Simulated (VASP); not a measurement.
Wanted: the native input for a VASP 6.6.1 run.

- Task: single point
- Functional: PBE
- Potentials or basis: VASP PAW PBE potentials, release 64 (Co)
- Cutoff: 520 eV
- k mesh: 6 × 6 × 6
- Occupations: gaussian, width 0.1 eV
- Spin: no spin polarisation
- Dipole correction: no
- Further INCAR settings: ALGO = Normal; EDIFF = 1e-07; NBANDS = 16

The structure of Co lies in POSCAR:

```
Co
1.0
    0.0000000000      2.4569789975      2.4569789975
    2.4569789975      0.0000000000      2.4569789975
    2.4569789975      2.4569789975      0.0000000000
Co
2
Direct
    0.5000000000      0.5000000000      0.5000000000
    0.7500000000      0.7500000000      0.7500000000
```

One way to write it, as run:

INCAR

```
PREC = Accurate
ENCUT = 520
EDIFF = 1E-7
ISMEAR = 0
SIGMA = 0.1
LREAL = F
LASPH = T
NELM = 60
ALGO = Normal
ISIF = 2
LWAVE = F
LCHARG = F
GGA = PE
NBANDS = 16
```

KPOINTS

```
regular mesh
0
Gamma
  6 6 6
```

Potentials or basis: VASP PAW PBE potentials, release 64 (Co).

Command:

```sh
$ cat potpaw_PBE.64/Co/POTCAR > POTCAR
$ mpirun -np 1 vasp_std > vasp.out
```

Results of the run:

```
Pressure               : -0.7 GPa
Band gap on the k mesh : zero (band 9 reaches 6.77 eV, above the bottom of band 10 at 6.09 eV)
```

Caveat: the k points lie up to 0.37 Å⁻¹ apart; the run has no spin polarisation.

Run time: 12 s on 1 thread of Intel(R) Xeon(R) 6975P-C (Granite Rapids), with other jobs on the host, peak memory 0.15 GiB.
